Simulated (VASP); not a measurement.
Wanted: the native input for a VASP 6.6.1 run.

```
Task                   : single point
Functional             : r2SCAN
Potentials or basis    : VASP PAW PBE potentials, release 64 (Pt, V_sv, Tl_d, Br)
Cutoff                 : 440 eV
k mesh                 : 3 × 5 × 2, shifted
Occupations            : gaussian, width 0.2017 eV
Spin                   : no spin polarisation
Dipole correction      : no
Further INCAR settings : ALGO = Normal; EDIFF = 1e-06; NBANDS = 54
```

The system is Tl2V3PtBr2.

```xyz
8
Lattice="5.7783 -0.0615 0.0158 -0.0435 3.9712 0.0105 0.0244 0.0231 8.8794" Properties=species:S:1:pos:R:3 pbc="T T T"
Pt    1.8481    1.0733    0.5137
V     5.7139    3.3715    2.1120
V     4.3733    0.9519    0.6653
V     2.8028    3.0609    1.9583
Tl    2.0698    1.3277    4.5407
Tl    5.2180    1.2219    7.3984
Br    5.3773    3.3830    4.7733
Br    2.5787    3.1755    7.2634
```

The input as run:

POSCAR

```
Tl2V3PtBr2
1.0
    5.7783160000     -0.0615190000      0.0157550000
   -0.0435000000      3.9712010000      0.0105490000
    0.0243890000      0.0230940000      8.8794150000
Pt V Tl Br
1 3 2 2
Direct
    0.3216610000      0.2749180000      0.0569600000
    0.9943580000      0.8630240000      0.2350600000
    0.7584340000      0.2510120000      0.0732850000
    0.4899790000      0.7770960000      0.2187520000
    0.3585750000      0.3369140000      0.5103370000
    0.9019040000      0.3168290000      0.8312350000
    0.9348360000      0.8632610000      0.5348900000
    0.4488630000      0.8018350000      0.8162520000
```

INCAR.step1

```
SYSTEM = Tl2V3PtBr2
PREC = Accurate
ENCUT = 440
ISMEAR = 0
SIGMA = 0.2017
LREAL = .False.
LASPH = .True.
NELM = 120
NBANDS = 54
GGA = PE
ALGO = Normal
EDIFF = 1E-5
LWAVE = .True.
LCHARG = .False.
GGA_COMPAT = .False.
```

INCAR.step2

```
SYSTEM = Tl2V3PtBr2
PREC = Accurate
ENCUT = 440
EDIFF = 1E-6
ISMEAR = 0
SIGMA = 0.2017
LREAL = .False.
LASPH = .True.
NELM = 120
ALGO = Normal
ISIF = 2
LWAVE = .False.
LCHARG = .False.
METAGGA = R2SCAN
LMIXTAU = .True.
NBANDS = 54
ISTART = 1
GGA_COMPAT = .False.
```

KPOINTS

```
Automatic mesh
0
Gamma
  3 5 2
  0.5 0 0
```

Potentials or basis: VASP PAW PBE potentials, release 64 (Pt, V_sv, Tl_d, Br).

The run is started by

```sh
$ cat potpaw_PBE.64/Pt/POTCAR potpaw_PBE.64/V_sv/POTCAR potpaw_PBE.64/Tl_d/POTCAR potpaw_PBE.64/Br/POTCAR > POTCAR
$ cp INCAR.step1 INCAR
$ mpirun -np 1 vasp_std > vasp.out
$ cp INCAR.step2 INCAR
$ mpirun -np 1 vasp_std > vasp.out
```

It gave:

The pressure is -5.5 GPa, the largest force is 5.730 eV/Å and the band gap on the k mesh is zero (an odd number of electrons rules out a gap without spin polarisation).

Caveat: the k points lie up to 0.36 Å⁻¹ apart, too coarse for converged energies and pressures of a metal; the PAW data sets were made with another functional, which shifts forces and pressure a little; spin-orbit coupling is left out, which moves the levels of the heavy elements; the run has no spin polarisation.

Wall time 9.2 min on 1 thread of Intel Xeon 8481C, on a shared host, peak memory 0.35 GiB.
